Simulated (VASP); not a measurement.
A run of VASP 6.6.1 is set up as follows.

POSCAR

```
Hg
1.0
    3.4226053283      0.0000000000      0.0000000000
   -1.7113026642      2.9640631615      0.0000000000
    0.0000000000      0.0000000000      5.4725647907
Hg
2
Direct
    0.3333333333      0.6666666667      0.2500000000
    0.6666666667      0.3333333333      0.7500000000
```

File INCAR.step1:

```
  ALGO = Normal
  EDIFF = 1E-5
  ENCUT = 550
  GGA = PE
  GGA_COMPAT = False
  ISMEAR = -1
  LASPH = True
  LCHARG = False
  LREAL = False
  LWAVE = True
  NBANDS = 19
  NELM = 120
  PREC = Accurate
  SIGMA = 0.1
```

Contents of INCAR.step2:

```
  ALGO = Normal
  EDIFF = 1E-6
  ENCUT = 550
  GGA_COMPAT = False
  ISIF = 2
  ISMEAR = -1
  ISTART = 1
  LASPH = True
  LCHARG = False
  LMIXTAU = True
  LREAL = False
  LWAVE = False
  METAGGA = R2SCAN
  NBANDS = 19
  NELM = 120
  PREC = Accurate
  SIGMA = 0.1
```

The input KPOINTS:

```
k-points
0
Gamma
  6 6 3
```

Potentials or basis: VASP PAW PBE potentials, release 64 (Hg).

Run with:

```console
$ cat potpaw_PBE.64/Hg/POTCAR > POTCAR
$ cp INCAR.step1 INCAR
$ mpirun -np 1 vasp_std > vasp.out
$ cp INCAR.step2 INCAR
$ mpirun -np 1 vasp_std > vasp.out
```

Question: Estimate the band gap on the k mesh.

Answer: Zero (filled and empty bands overlap).

Question: What does it give for the pressure?

Answer: 0.6 GPa.

Stress tensor (GPa, compression positive):
```
0.21 0.00 0.00
0.00 0.21 0.00
0.00 0.00 1.52
```

Caveat: the k points lie up to 0.38 Å⁻¹ apart; the PAW data sets were made with another functional, which shifts forces and pressure a little; spin-orbit coupling is left out, which moves the levels of the heavy elements.

Run time: the r2SCAN single point behind this (2 atoms in its input) took 47 s of wall time on one MPI rank of Intel Xeon 8481C. The host was shared, so the time is rough.
